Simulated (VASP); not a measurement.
# CsYBr3 in VASP: single point with PBE

Aim: the single point of CsYBr3 with PBE.

All numbers are computed with VASP 6.6.1; they aren't measurements. Logs are shortened: lines on timing, memory, paths and dates and some standing lists are left out, and cuts for length are marked.

## (1) The cell of the first run

The typed cell holds 10 atoms: a = 7.702 Å, b = 7.702 Å, c = 6.418 Å, α = 90.00°, β = 90.00°, γ = 60.00°.

## (2) Single point, PBE

The input, INCAR:

```
  PREC = Accurate
  ENCUT = 500
  EDIFF = 1E-6
  ISMEAR = -1
  SIGMA = 0.0728
  LREAL = F
  LASPH = T
  NELM = 120
  ALGO = Normal
  ISIF = 2
  LWAVE = F
  LCHARG = F
  GGA = PE
  NBANDS = 52
  GGA_COMPAT = F
```

The input, KPOINTS:

```
regular mesh
0
Gamma
  3 3 3
```

The input, POSCAR:

```
CsYBr3
1.0
    3.8508090000      6.6697920000      0.0000000000
   -3.8508090000      6.6697920000      0.0000000000
    0.0000000000      0.0000000000      6.4178370000
Br Cs Y
6 2 2
Direct
    0.1590000000      0.1590000000      0.2500000000
    0.8410000000      0.3180000000      0.7500000000
    0.6820000000      0.1590000000      0.2500000000
    0.8410000000      0.8410000000      0.7500000000
    0.1590000000      0.6820000000      0.2500000000
    0.3180000000      0.8410000000      0.7500000000
    0.3333000000      0.3334000000      0.7500000000
    0.6666000000      0.6667000000      0.2500000000
    0.0000000000      0.0000000000      0.0000000000
    0.0000000000      0.0000000000      0.5000000000
```

Potentials or basis: VASP PAW PBE potentials, release 64 (Br, Cs_sv, Y_sv).

On the command line:

```bash
cat potpaw_PBE.64/Br/POTCAR potpaw_PBE.64/Cs_sv/POTCAR potpaw_PBE.64/Y_sv/POTCAR > POTCAR
mpirun -np 1 vasp_std > vasp.out
```

OUTCAR:

```text
PREC = Accurate
   ENCUT = 500
   EDIFF = 1E-6
   ISMEAR = -1
   LREAL = F
   LASPH = T
   NELM = 120
   ISIF = 2
   GGA = PE

 ion  position               nearest neighbor table
   1  0.159  0.159  0.250-   9 2.66  10 2.66
   2  0.841  0.318  0.750-   9 2.66  10 2.66
   3  0.682  0.159  0.250-   9 2.66  10 2.66
   4  0.841  0.841  0.750-   9 2.66  10 2.66
   5  0.159  0.682  0.250-   9 2.66  10 2.66
   6  0.318  0.841  0.750-   9 2.66  10 2.66
   7  0.333  0.333  0.750-
   8  0.667  0.667  0.250-
   9  0.000  0.000  0.000-   1 2.66   4 2.66   3 2.66   2 2.66   5 2.66   6 2.66  10 3.21  10 3.21

  10  0.000  0.000  0.500-   1 2.66   4 2.66   3 2.66   2 2.66   5 2.66   6 2.66   9 3.21   9 3.21

  LATTYP: Found a hexagonal cell.
 ALAT       =     7.7016138100
 C/A-ratio  =     0.8333106747

  Lattice vectors:

 A1 = (   3.8508090000,  -6.6697920000,   0.0000000000)
 A2 = (   3.8508090000,   6.6697920000,   0.0000000000)
 A3 = (   0.0000000000,   0.0000000000,   6.4178370000)

Analysis of symmetry for initial positions (statically):
=====================================================================
 Subroutine PRICEL returns:
 Original cell was already a primitive cell.

 Routine SETGRP: Setting up the symmetry group for a
 hexagonal supercell.

 Subroutine GETGRP returns: Found  4 space group operations
 (whereof  2 operations were pure point group operations)
 out of a pool of 24 trial point group operations.

The static configuration has the point symmetry C_2 .
 The point group associated with its full space group is C_2v.

Analysis of symmetry for dynamics (positions and initial velocities):
=====================================================================
 Subroutine PRICEL returns:
 Original cell was already a primitive cell.

 Routine SETGRP: Setting up the symmetry group for a
 hexagonal supercell.

 Subroutine GETGRP returns: Found  4 space group operations
 (whereof  2 operations were pure point group operations)
 out of a pool of 24 trial point group operations.

The dynamic configuration has the point symmetry C_2 .
 The point group associated with its full space group is C_2v.

 Subroutine INISYM returns: Found  4 space group operations
 (whereof  2 operations are pure point group operations),
 and found     1 'primitive' translations

----------------------------------------------------------------------------------------

                                     Primitive cell

  volume of cell :     329.6727

  direct lattice vectors                    reciprocal lattice vectors
     3.850809000  6.669792000  0.000000000     0.129842846  0.074964856  0.000000000
    -3.850809000  6.669792000  0.000000000    -0.129842846  0.074964856  0.000000000
     0.000000000  0.000000000  6.417837000     0.000000000  0.000000000  0.155815737

  length of vectors
     7.701613810  7.701613810  6.417837000     0.149929631  0.149929631  0.155815737

  position of ions in fractional coordinates (direct lattice)
     0.159000000  0.159000000  0.250000000
     0.841000000  0.318000000  0.750000000
     0.682000000  0.159000000  0.250000000
     0.841000000  0.841000000  0.750000000
     0.159000000  0.682000000  0.250000000
     0.318000000  0.841000000  0.750000000
     0.333300000  0.333400000  0.750000000
     0.666600000  0.666700000  0.250000000
     0.000000000  0.000000000  0.000000000
     0.000000000  0.000000000  0.500000000

  ion indices of the primitive-cell ions
   primitive index   ion index
                 1           1
                 2           2
                 3           3
                 4           4
                 5           5
                 6           6
                 7           7
                 8           8
                 9           9
                10          10

----------------------------------------------------------------------------------------

 KPOINTS: regular mesh

Automatic generation of k-mesh.
 Grid dimensions read from file:
 generate k-points for:    3    3    3

 Generating k-lattice:

  Cartesian coordinates                     Fractional coordinates (reciprocal lattice)
     0.043280949  0.024988285  0.000000000     0.333333333  0.000000000  0.000000000
    -0.043280949  0.024988285  0.000000000     0.000000000  0.333333333  0.000000000
     0.000000000  0.000000000  0.051938579     0.000000000  0.000000000  0.333333333

  Length of vectors
     0.049976544  0.049976544  0.051938579

  Shift w.r.t. Gamma in fractional coordinates (k-lattice)
     0.000000000  0.000000000  0.000000000

 Subroutine IBZKPT returns following result:
 ===========================================

 Found      8 irreducible k-points:

 Following reciprocal coordinates:
            Coordinates               Weight
  0.000000  0.000000  0.000000      1.000000
  0.333333 -0.000000  0.000000      4.000000
  0.333333  0.333333  0.000000      2.000000
 -0.333333  0.333333  0.000000      2.000000
  0.000000  0.000000  0.333333      2.000000
  0.333333 -0.000000  0.333333      8.000000
  0.333333  0.333333  0.333333      4.000000
 -0.333333  0.333333  0.333333      4.000000
   k-points           NKPTS =      8   k-points in BZ     NKDIM =      8   number of bands    NBANDS=     52
   number of dos      NEDOS =    301   number of ions     NIONS =     10
   total plane-waves  NPLWV = 150528
   dimension x,y,z NGX =    56 NGY =   56 NGZ =   48
   dimension x,y,z NGXF=   112 NGYF=  112 NGZF=   96
   ions per type =               6   2   2
   NGX,Y,Z   is equivalent  to a cutoff of  12.09, 12.09, 12.43 a.u.
   NGXF,Y,Z  is equivalent  to a cutoff of  24.18, 24.18, 24.87 a.u.
 SYSTEM =  unknown system
   PREC   = accura    normal or accurate (medium, high low for compatibility)
   ISTART =      0    job   : 0-new  1-cont  2-samecut
   ICHARG =      2    charge: 1-file 2-atom 10-const
   ISPIN  =      1    spin polarized calculation?
   LNONCOLLINEAR =      F non collinear calculations
   LSORBIT =      F    spin-orbit coupling
   LASPH  =      T    aspherical Exc in radial PAW
   ENCUT  =  500.0 eV  36.75 Ry    6.06 a.u.  14.04 14.04 11.70*2*pi/ulx,y,z
   NELM   =    120;   NELMIN=  2; NELMDL= -5     # of ELM steps
   EDIFF  = 0.1E-05   stopping-criterion for ELM
   LREAL  =      F    real-space projection
   EDIFFG = 0.1E-04   stopping-criterion for IOM
   NSW    =      0    number of steps for IOM
   IBRION =     -1    ionic relax: 0-MD 1-quasi-New 2-CG
   NFREE  =      0    steps in history (QN), initial steepest desc. (CG)
   ISIF   =      2    stress and relaxation
   ISYM   =      2    0-nonsym 1-usesym 2-fastsym
   POTIM  = 0.5000    time-step for ionic-motion
   TEBEG  =    0.0;   TEEND  =   0.0 temperature during run
   PSTRESS=    0.0 pullay stress
   NELECT =      82.0000    total number of electrons
   NUPDOWN=      -1.0000    fix difference up-down
   EMIN   =  10.00;   EMAX   =-10.00  energy-range for DOS
   EFERMI =   0.00;   METHOD = LEGACY
   ISMEAR =    -1;   SIGMA  =   0.07  broadening in eV -4-tet -1-fermi 0-gaus
   EFERMI_NEDOS =   21; number of points for ismear=-14 and -15
   IALGO  =     38    algorithm
   IMIX   =      4    mixing-type and parameters
     AMIX     =   0.40;   BMIX     =  1.00
     AMIX_MAG =   1.60;   BMIX_MAG =  1.00
  volume/ion in A,a.u.               =      32.97       222.47
  Fermi-wavevector in a.u.,A,eV,Ry     =   1.029560  1.945587 14.422100  1.059994
  Thomas-Fermi vector in A             =   2.163614
   LORBIT       =      0    0 simple, 1 ext, 2 COOP (PROOUT), +10 PAW based schemes
   GGA     = PE    functional components
   LHFCALC =     F    Hartree Fock is set to
   AEXX    =    0.0000 exact exchange contribution
   IVDW    =     0    specifies the selected vdW correction
   LEPSILON=     F    determine dielectric tensor
   LRPA    =     F    only Hartree local field effects (RPA)
 non-spin polarized calculation
  energy-cutoff  :      500.00
  volume of cell :      329.67
 maximum number of plane-waves:      8388
   NGX = 29   NGY = 29   NGZ = 23

 number of electron      81.9999994 magnetization

 Free energy of the ion-electron system (eV)
  ---------------------------------------------------
  ext. energy  EPLUGINS =         0.00000000
  ---------------------------------------------------
  free energy    TOTEN  =       -39.91825325 eV

  energy without entropy =      -39.87884294  energy(sigma->0) =      -39.89854810

 E-fermi :   4.8335     XC(G=0):  -8.3730

 val. band max:        4.7349320796   @ k =  -0.3333   0.3333   0.3333
 cond. band min:       4.8344379020   @ k =   0.0000   0.0000   0.0000
 fundamental gap:      0.0995058224
 Fermi energy:         4.8335050718

 k-point     1 :       0.0000    0.0000    0.0000
  band No.  band energies     occupation
      1     -38.8097      2.00000
      2     -38.7148      2.00000
      3     -19.5343      2.00000
      4     -19.5296      2.00000
      5     -19.4826      2.00000
      6     -19.3196      2.00000
[... 44 lines left out ...]
     51       6.9346      0.00000
     52       7.3636      0.00000

 k-point     2 :       0.3333   -0.0000    0.0000
  band No.  band energies     occupation
      1     -38.8097      2.00000
      2     -38.7148      2.00000
      3     -19.5349      2.00000
      4     -19.5282      2.00000
      5     -19.4853      2.00000
      6     -19.3197      2.00000
[... 44 lines left out ...]
     51       7.2749      0.00000
     52       7.4733      0.00000

 k-point     3 :       0.3333    0.3333    0.0000
  band No.  band energies     occupation
      1     -38.8097      2.00000
      2     -38.7148      2.00000
      3     -19.5349      2.00000
      4     -19.5282      2.00000
      5     -19.4853      2.00000
      6     -19.3197      2.00000
[... 44 lines left out ...]
     51       7.2746      0.00000
     52       7.4768      0.00000

 k-point     4 :      -0.3333    0.3333    0.0000
  band No.  band energies     occupation
      1     -38.8097      2.00000
      2     -38.7148      2.00000
      3     -19.5315      2.00000
      4     -19.5314      2.00000
      5     -19.4867      2.00000
      6     -19.3176      2.00000
[... 44 lines left out ...]
     51       7.3482      0.00000
     52       7.4913      0.00000

 k-point     5 :       0.0000    0.0000    0.3333
  band No.  band energies     occupation
      1     -38.7862      2.00000
      2     -38.7388      2.00000
      3     -19.5317      2.00000
      4     -19.5278      2.00000
      5     -19.2527      2.00000
      6     -19.2527      2.00000
[... 44 lines left out ...]
     51       6.5505      0.00000
     52       6.8939      0.00000

 k-point     6 :       0.3333   -0.0000    0.3333
  band No.  band energies     occupation
      1     -38.7862      2.00000
      2     -38.7388      2.00000
      3     -19.5317      2.00000
      4     -19.5281      2.00000
      5     -19.2527      2.00000
      6     -19.2514      2.00000
[... 44 lines left out ...]
     51       7.0699      0.00000
     52       7.2416      0.00000

 k-point     7 :       0.3333    0.3333    0.3333
  band No.  band energies     occupation
      1     -38.7862      2.00000
      2     -38.7388      2.00000
      3     -19.5317      2.00000
      4     -19.5281      2.00000
      5     -19.2527      2.00000
      6     -19.2515      2.00000
[... 44 lines left out ...]
     51       7.0699      0.00000
     52       7.2417      0.00000

 k-point     8 :      -0.3333    0.3333    0.3333
  band No.  band energies     occupation
      1     -38.7862      2.00000
      2     -38.7388      2.00000
      3     -19.5300      2.00000
      4     -19.5300      2.00000
      5     -19.2518      2.00000
      6     -19.2518      2.00000
[... 44 lines left out ...]
     51       7.1730      0.00000
     52       7.1799      0.00000

------------------------ aborting loop because EDIFF is reached ----------------------------------------

  FORCE on cell =-STRESS in cart. coord.  units (eV):
  Direction    XX          YY          ZZ          XY          YZ          ZX
  --------------------------------------------------------------------------------------
  -------------------------------------------------------------------------------------
  Total       16.1757853     16.1752885     17.4894456      0.0000000      0.0000000      0.0000000
  in kB       78.6127537     78.6103392     84.9970160      0.0000000      0.0000000      0.0000000
  external PRESSURE =      80.7400363 kB  Pullay stress =       0.0000000 kB

 VOLUME and BASIS-vectors are now :
 -----------------------------------------------------------------------------
  energy-cutoff  :      500.00
  volume of cell :      329.67
      direct lattice vectors                 reciprocal lattice vectors
     3.850809000  6.669792000  0.000000000     0.129842846  0.074964856  0.000000000
    -3.850809000  6.669792000  0.000000000    -0.129842846  0.074964856  0.000000000
     0.000000000  0.000000000  6.417837000     0.000000000  0.000000000  0.155815737

 POSITION                                       TOTAL-FORCE (eV/Angst)
 -----------------------------------------------------------------------------------
      0.00000      2.12099      1.60446        -0.000123      2.292501     -0.000000
      2.01397      7.73029      4.81338        -1.985361      1.146236      0.000000
      2.01397      5.60930      1.60446        -1.985361     -1.146236      0.000000
      0.00000     11.21859      4.81338        -0.000123     -2.292501      0.000000
     -2.01397      5.60930      1.60446         1.985303     -1.146345      0.000000
     -2.01397      7.73029      4.81338         1.985303      1.146345      0.000000
     -0.00039      4.44675      4.81338         0.000348     -0.000229     -0.000000
     -0.00039      8.89283      1.60446         0.000348      0.000229      0.000000
      0.00000      0.00000      0.00000        -0.000167      0.000000      0.000000
      0.00000      0.00000      3.20892        -0.000167      0.000000      0.000000
 -----------------------------------------------------------------------------------
    total drift:                                0.000007      0.000000      0.000000

  FREE ENERGIE OF THE ION-ELECTRON SYSTEM (eV)
  ---------------------------------------------------
  free  energy   TOTEN  =       -39.9182532531 eV

  energy  without entropy=      -39.8788429395  energy(sigma->0) =      -39.89854810
```

Wall time 2.8 min (1 thread of Intel Xeon 8481C, shared host); peak memory 0.44 GiB.

What came out:

| Item | Value |
| --- | --- |
| Free energy | -39.9183 eV |
| Pressure | 8.1 GPa |
| Largest force | 2.293 eV/Å |
| Band gap on the k mesh | 0.10 eV (least direct gap 0.64 eV) |

Forces in eV/Å, atoms in the order of the input:
```
Br   0.000  2.293  0.000
Br  -1.985  1.146  0.000
Br  -1.985 -1.146  0.000
Br   0.000 -2.293  0.000
Br   1.985 -1.146  0.000
Br   1.985  1.146  0.000
Cs   0.000  0.000  0.000
Cs   0.000  0.000  0.000
Y    0.000  0.000  0.000
Y    0.000  0.000  0.000
```

Stress tensor (GPa, compression positive):
```
7.86 0.00 0.00
0.00 7.86 0.00
0.00 0.00 8.50
```

Caveat: the cell stands under pressure; spin-orbit coupling is left out, which moves the levels of the heavy elements; forces of over 1 eV/Å act on the atoms, so gaps and moduli don't describe the material at rest.
